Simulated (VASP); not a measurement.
# HRh (Immm) in VASP: single point with PBEsol

Aim: the single point of HRh with PBEsol.

All numbers are computed with VASP 6.6.1; they aren't measurements. Logs are shortened: lines on timing, memory, paths and dates and some standing lists are left out, and cuts for length are marked.

### 1 The cell of the first run

Symmetry: Immm, No. 71, orthorhombic system. The conventional cell has a = 2.779 Å, b = 2.832 Å, c = 4.005 Å, α = 90.00°, β = 90.00°, γ = 90.00°. H (site symmetry mmm) has 6 Rh at 1.98 to 2.00 Å within 2.6 Å. Rh (site symmetry mmm) has 6 H at 1.98 to 2.00 Å within 2.6 Å.

### 2 Single point, PBEsol (uniaxial strain along a: -1.5 %)

File INCAR:

```
PREC = Accurate ; ENCUT = 520
EDIFF = 1E-6 ; ISMEAR = 0
SIGMA = 0.1 ; LREAL = F
LASPH = T ; NELM = 100
ALGO = Fast ; ISIF = 2
LWAVE = F ; LCHARG = F
GGA = PS ; NBANDS = 24
```

File KPOINTS:

```
regular mesh
0
Gamma
  14 14 10
```

File POSCAR:

```
HRh
1.0
    1.9649257763      1.9649257763      0.0000000000
   -2.0023291857      2.0023291857      0.0000000000
    0.0000000000      0.0000000000      4.0046583714
H Rh
2 2
Direct
    0.5000000000      0.5000000000      0.0000000000
    0.0000000000      0.0000000000      0.5000000000
    0.0000000000      0.0000000000      0.0000000000
    0.5000000000      0.5000000000      0.5000000000
```

Potentials or basis: VASP PAW PBE potentials, release 64 (H, Rh_pv).

Started as:

```
> cat potpaw_PBE.64/H/POTCAR potpaw_PBE.64/Rh_pv/POTCAR > POTCAR
> mpirun -np 1 vasp_std > vasp.out
```

OUTCAR:

```text
PREC = Accurate
   ENCUT = 520
   EDIFF = 1E-6
   ISMEAR = 0
   LREAL = F
   LASPH = T
   NELM = 100
   ISIF = 2
   GGA = PS

 ion  position               nearest neighbor table
   1  0.500  0.500  0.000-   3 1.98   3 1.98   3 1.98   3 1.98   4 2.00   4 2.00
   2  0.000  0.000  0.500-   4 1.98   4 1.98   4 1.98   4 1.98   3 2.00   3 2.00
   3  0.000  0.000  0.000-   1 1.98   1 1.98   1 1.98   1 1.98   2 2.00   2 2.00   4 2.82   4 2.82
                             4 2.82   4 2.82   4 2.82   4 2.82   4 2.82   4 2.82
   4  0.500  0.500  0.500-   2 1.98   2 1.98   2 1.98   2 1.98   1 2.00   1 2.00   3 2.82   3 2.82
                             3 2.82   3 2.82   3 2.82   3 2.82   3 2.82   3 2.82

  LATTYP: Found a simple orthorhombic cell.
 ALAT       =     2.7788246819
 B/A-ratio  =     1.0190355330
 C/A-ratio  =     1.4411338713

  Lattice vectors:

 A1 = (   1.9649257763,   1.9649257763,   0.0000000000)
 A2 = (  -2.0023291857,   2.0023291857,   0.0000000000)
 A3 = (   0.0000000000,   0.0000000000,   4.0046583714)

Analysis of symmetry for initial positions (statically):
=====================================================================
 Subroutine PRICEL returns following result:

  LATTYP: Found a body centered orthorhombic cell.
 ALAT       =     2.7788246819
 B/A-ratio  =     1.0190355330
 C/A-ratio  =     1.4411338713

  Lattice vectors:

 A1 = (   0.0187017047,  -1.9836274810,  -2.0023291857)
 A2 = (  -0.0187017047,   1.9836274810,  -2.0023291857)
 A3 = (   1.9836274810,  -0.0187017047,   2.0023291857)

   2 primitive cells build up your supercell.

 Routine SETGRP: Setting up the symmetry group for a
 simple orthorhombic supercell.

 Subroutine GETGRP returns: Found  8 space group operations
 (whereof  8 operations were pure point group operations)
 out of a pool of  8 trial point group operations.

The static configuration has the point symmetry D_2h.

Analysis of symmetry for dynamics (positions and initial velocities):
=====================================================================
 Subroutine PRICEL returns following result:

  LATTYP: Found a body centered orthorhombic cell.
 ALAT       =     2.7788246819
 B/A-ratio  =     1.0190355330
 C/A-ratio  =     1.4411338713

  Lattice vectors:

 A1 = (   0.0187017047,  -1.9836274810,  -2.0023291857)
 A2 = (  -0.0187017047,   1.9836274810,  -2.0023291857)
 A3 = (   1.9836274810,  -0.0187017047,   2.0023291857)

   2 primitive cells build up your supercell.

 Routine SETGRP: Setting up the symmetry group for a
 simple orthorhombic supercell.

 Subroutine GETGRP returns: Found  8 space group operations
 (whereof  8 operations were pure point group operations)
 out of a pool of  8 trial point group operations.

The dynamic configuration has the point symmetry D_2h.

 Subroutine INISYM returns: Found  8 space group operations
 (whereof  8 operations are pure point group operations),
 and found     2 'primitive' translations

----------------------------------------------------------------------------------------

                                     Primitive cell

  volume of cell :      15.7560

  direct lattice vectors                    reciprocal lattice vectors
     0.018701705 -1.983627481 -2.002329186     0.249709190 -0.249709190 -0.249709190
    -0.018701705  1.983627481 -2.002329186     0.254462538  0.254462538 -0.249709190
     1.983627481 -0.018701705  2.002329186     0.504171728  0.004753348  0.000000000

  length of vectors
     2.818590056  2.818590056  2.818590056     0.432509005  0.438014893  0.504194135

  position of ions in fractional coordinates (direct lattice)
     0.500000000  0.500000000  0.000000000
     0.000000000  0.000000000  0.000000000

  ion indices of the primitive-cell ions
   primitive index   ion index
                 1           1
                 2           4

----------------------------------------------------------------------------------------

 KPOINTS: regular mesh

Automatic generation of k-mesh.
 Grid dimensions read from file:
 generate k-points for:   14   14   10

 Generating k-lattice:

  Cartesian coordinates                     Fractional coordinates (reciprocal lattice)
     0.018175896  0.018175896  0.000000000     0.071428571  0.000000000  0.000000000
    -0.017836371  0.017836371  0.000000000     0.000000000  0.071428571  0.000000000
     0.000000000  0.000000000  0.024970919     0.000000000  0.000000000  0.100000000

  Length of vectors
     0.025704598  0.025224437  0.024970919

  Shift w.r.t. Gamma in fractional coordinates (k-lattice)
     0.000000000  0.000000000  0.000000000

 Subroutine IBZKPT returns following result:
 ===========================================

 Found    384 irreducible k-points:

 Following reciprocal coordinates:
            Coordinates               Weight
  0.000000  0.000000  0.000000      1.000000
  0.071429  0.000000  0.000000      2.000000
  0.142857  0.000000  0.000000      2.000000
  0.214286  0.000000  0.000000      2.000000
  0.285714  0.000000  0.000000      2.000000
  0.357143  0.000000  0.000000      2.000000
[... 16 lines left out ...]
  0.428571  0.142857  0.000000      4.000000
  0.500000  0.142857  0.000000      2.000000
 [... further k-points ...]
   k-points           NKPTS =    384   k-points in BZ     NKDIM =    384   number of bands    NBANDS=     24
   number of dos      NEDOS =    301   number of ions     NIONS =      4
   total plane-waves  NPLWV =  17280
   dimension x,y,z NGX =    24 NGY =   24 NGZ =   30
   dimension x,y,z NGXF=    48 NGYF=   48 NGZF=   60
   ions per type =               2   2
   NGX,Y,Z   is equivalent  to a cutoff of  14.36, 14.09, 12.45 a.u.
   NGXF,Y,Z  is equivalent  to a cutoff of  28.72, 28.18, 24.91 a.u.
 SYSTEM =  unknown system
   PREC   = accura    normal or accurate (medium, high low for compatibility)
   ISTART =      0    job   : 0-new  1-cont  2-samecut
   ICHARG =      2    charge: 1-file 2-atom 10-const
   ISPIN  =      1    spin polarized calculation?
   LNONCOLLINEAR =      F non collinear calculations
   LSORBIT =      F    spin-orbit coupling
   LASPH  =      T    aspherical Exc in radial PAW
   ENCUT  =  520.0 eV  38.22 Ry    6.18 a.u.   5.17  5.27  7.45*2*pi/ulx,y,z
   NELM   =    100;   NELMIN=  2; NELMDL= -5     # of ELM steps
   EDIFF  = 0.1E-05   stopping-criterion for ELM
   LREAL  =      F    real-space projection
   EDIFFG = 0.1E-04   stopping-criterion for IOM
   NSW    =      0    number of steps for IOM
   IBRION =     -1    ionic relax: 0-MD 1-quasi-New 2-CG
   NFREE  =      0    steps in history (QN), initial steepest desc. (CG)
   ISIF   =      2    stress and relaxation
   ISYM   =      2    0-nonsym 1-usesym 2-fastsym
   POTIM  = 0.5000    time-step for ionic-motion
   TEBEG  =    0.0;   TEEND  =   0.0 temperature during run
   PSTRESS=    0.0 pullay stress
   NELECT =      32.0000    total number of electrons
   NUPDOWN=      -1.0000    fix difference up-down
   EMIN   =  10.00;   EMAX   =-10.00  energy-range for DOS
   EFERMI =   0.00;   METHOD = LEGACY
   ISMEAR =     0;   SIGMA  =   0.10  broadening in eV -4-tet -1-fermi 0-gaus
   EFERMI_NEDOS =   21; number of points for ismear=-14 and -15
   IALGO  =     68    algorithm
   IMIX   =      4    mixing-type and parameters
     AMIX     =   0.40;   BMIX     =  1.00
     AMIX_MAG =   1.60;   BMIX_MAG =  1.00
  volume/ion in A,a.u.               =       7.88        53.16
  Fermi-wavevector in a.u.,A,eV,Ry     =   1.645505  3.109553 36.840300  2.707686
  Thomas-Fermi vector in A             =   2.735291
   LORBIT       =      0    0 simple, 1 ext, 2 COOP (PROOUT), +10 PAW based schemes
   GGA     = PS    functional components
   LHFCALC =     F    Hartree Fock is set to
   AEXX    =    0.0000 exact exchange contribution
   IVDW    =     0    specifies the selected vdW correction
   LEPSILON=     F    determine dielectric tensor
   LRPA    =     F    only Hartree local field effects (RPA)
 non-spin polarized calculation
 RMM-DIIS sequential band-by-band and
 Gauss-broadening in eV      SIGMA  =   0.10
  energy-cutoff  :      520.00
  volume of cell :       31.51
 maximum number of plane-waves:       874
 NGX is ok and might be reduce to    24
   NGX = 11   NGY = 11   NGZ = 15

 number of electron      31.9999994 magnetization

 Free energy of the ion-electron system (eV)
  ---------------------------------------------------
  ext. energy  EPLUGINS =         0.00000000
  ---------------------------------------------------
  free energy    TOTEN  =       -22.92756042 eV

  energy without entropy =      -22.90392026  energy(sigma->0) =      -22.91574034

 E-fermi :  11.1581     XC(G=0): -13.9953

 val. band max:       11.1569242922   @ k =   0.4286   0.2143   0.3000
 cond. band min:      11.1583879503   @ k =   0.3571   0.4286   0.2000
 fundamental gap:      0.0014636581
 Fermi energy:        11.1580844484

 k-point     1 :       0.0000    0.0000    0.0000
  band No.  band energies     occupation
      1     -35.5525      2.00000
      2     -35.2813      2.00000
      3     -35.2760      2.00000
      4     -35.1117      2.00000
      5     -35.0975      2.00000
      6     -35.0959      2.00000
[... 16 lines left out ...]
     23      25.1693      0.00000
     24      26.0817      0.00000

 k-point     2 :       0.0714    0.0000    0.0000
  band No.  band energies     occupation
      1     -35.5455      2.00000
      2     -35.2942      2.00000
      3     -35.2724      2.00000
      4     -35.1291      2.00000
      5     -35.1019      2.00000
      6     -35.0969      2.00000
[... 16 lines left out ...]
     23      25.9572      0.00000
     24      26.2534      0.00000

 k-point     3 :       0.1429    0.0000    0.0000
  band No.  band energies     occupation
      1     -35.5251      2.00000
      2     -35.3299      2.00000
      3     -35.2621      2.00000
      4     -35.1780      2.00000
      5     -35.1149      2.00000
      6     -35.0998      2.00000
[... 16 lines left out ...]
     23      26.7070      0.00000
     24      26.9499      0.00000

 k-point     4 :       0.2143    0.0000    0.0000
  band No.  band energies     occupation
      1     -35.4928      2.00000
      2     -35.3802      2.00000
      3     -35.2491      2.00000
      4     -35.2460      2.00000
      5     -35.1366      2.00000
      6     -35.1051      2.00000
[... 16 lines left out ...]
     23      27.0492      0.00000
     24      27.0517      0.00000

 k-point     5 :       0.2857    0.0000    0.0000
  band No.  band energies     occupation
      1     -35.4509      2.00000
      2     -35.4334      2.00000
      3     -35.3296      2.00000
      4     -35.2258      2.00000
      5     -35.1666      2.00000
      6     -35.1134      2.00000
[... 16 lines left out ...]
     23      26.4563      0.00000
     24      26.4916      0.00000

 k-point     6 :       0.3571    0.0000    0.0000
  band No.  band energies     occupation
      1     -35.4772      2.00000
      2     -35.4054      2.00000
      3     -35.4023      2.00000
      4     -35.2044      2.00000
      5     -35.2034      2.00000
      6     -35.1251      2.00000
[... 16 lines left out ...]
     23      25.8139      0.00000
     24      26.6469      0.00000
[... 379 lines left out ...]
 k-point    21 :       0.2857    0.1429    0.0000
  band No.  band energies     occupation
      1     -35.4339      2.00000
      2     -35.4326      2.00000
      3     -35.3428      2.00000
      4     -35.2549      2.00000
      5     -35.1763      2.00000
      6     -35.1514      2.00000
[... 16 lines left out ...]
     23      26.2668      0.00000
     24      27.3820      0.00000

 k-point    22 :       0.3571    0.1429    0.0000
  band No.  band energies     occupation
      1     -35.4787      2.00000
      2     -35.4157      2.00000
      3     -35.3882      2.00000
      4     -35.2338      2.00000
      5     -35.2098      2.00000
      6     -35.1617      2.00000
[... 16 lines left out ...]
     23      25.0337      0.00000
     24      26.4688      0.00000

 k-point    23 :       0.4286    0.1429    0.0000
  band No.  band energies     occupation
      1     -35.5038      2.00000
      2     -35.4716      2.00000
      3     -35.3410      2.00000
      4     -35.2494      2.00000
      5     -35.2123      2.00000
      6     -35.1753      2.00000
[... 16 lines left out ...]
     23      23.6358      0.00000
     24      25.1920      0.00000

 k-point    24 :       0.5000    0.1429    0.0000
  band No.  band energies     occupation
      1     -35.5021      2.00000
      2     -35.5021      2.00000
      3     -35.2938      2.00000
      4     -35.2938      2.00000
      5     -35.1924      2.00000
      6     -35.1924      2.00000
[... 16 lines left out ...]
     23      24.0467      0.00000
     24      24.0467      0.00000

 [... further k-points ...]
[... 5 lines left out ...]
  --------------------------------------------------------------------------------------
  -------------------------------------------------------------------------------------
  Total        0.4508915      0.4508915      0.2078259      0.2805322      0.0000000      0.0000000
  in kB       22.9247986     22.9247986     10.5665492     14.2631729      0.0000000      0.0000000
  external PRESSURE =      18.8053821 kB  Pullay stress =       0.0000000 kB

 VOLUME and BASIS-vectors are now :
 -----------------------------------------------------------------------------
  energy-cutoff  :      520.00
  volume of cell :       31.51
      direct lattice vectors                 reciprocal lattice vectors
     1.964925776  1.964925776  0.000000000     0.254462538  0.254462538  0.000000000
    -2.002329186  2.002329186  0.000000000    -0.249709190  0.249709190  0.000000000
     0.000000000  0.000000000  4.004658371     0.000000000  0.000000000  0.249709190

 POSITION                                       TOTAL-FORCE (eV/Angst)
 -----------------------------------------------------------------------------------
     -0.01870      1.98363      0.00000        -0.000000     -0.000000      0.000000
      0.00000      0.00000      2.00233        -0.000000     -0.000000      0.000000
      0.00000      0.00000      0.00000        -0.000000     -0.000000      0.000000
     -0.01870      1.98363      2.00233         0.000000      0.000000     -0.000000
 -----------------------------------------------------------------------------------
    total drift:                               -0.000000      0.000000     -0.000000

  FREE ENERGIE OF THE ION-ELECTRON SYSTEM (eV)
  ---------------------------------------------------
  free  energy   TOTEN  =       -22.9275604219 eV

  energy  without entropy=      -22.9039202642  energy(sigma->0) =      -22.91574034
```

It took 3.5 min on 1 thread of Intel Xeon Platinum 8259CL at 2.50GHz (Skylake/Cascade Lake), shared host; peak memory 0.33 GiB.

Results:

| Quantity | Value |
| --- | --- |
| Free energy | -22.9276 eV |
| Pressure | 1.9 GPa |
| Band gap on the k mesh | zero (bands 16 and 17 overlap by 1.46 eV) |

Levels at points of the mesh, in eV from the Fermi level:
```tsv
k point	band 12	band 13	band 14	band 15	band 16	band 17	band 18	band 19	band 20	band 21
(0.00, 0.00, 0.00)	-2.88	-1.43	-1.34	-0.09	0.48	0.49	1.27	5.98	9.85	10.49
(0.50, 0.00, 0.00)	-3.92	-2.51	-2.51	-1.30	-1.30	1.26	1.26	7.13	7.13	11.14
(0.00, 0.50, 0.00)	-3.87	-2.28	-2.28	-1.22	-1.22	1.06	1.06	6.96	6.96	10.96
(0.50, 0.50, 0.00)	-0.09	0.45	0.45	0.52	0.52	1.45	1.45	6.14	6.14	9.98
(0.00, 0.00, 0.50)	-2.68	-1.70	-1.70	-1.57	-1.57	-0.75	-0.75	8.76	8.76	14.47
(0.50, 0.00, 0.50)	-3.44	-3.34	-3.34	-0.02	-0.02	0.11	0.11	6.30	6.30	9.66
(0.00, 0.50, 0.50)	-3.48	-3.22	-3.22	-0.01	-0.01	0.04	0.04	6.05	6.05	9.83
(0.50, 0.50, 0.50)	-3.73	-1.82	-1.82	0.52	0.52	5.20	5.20	7.08	7.08	7.10
```

Caveat: the cell differs from its parent crystal (uniaxial strain along a: -1.5 %); the PAW data sets were made with another functional, which shifts forces and pressure a little.
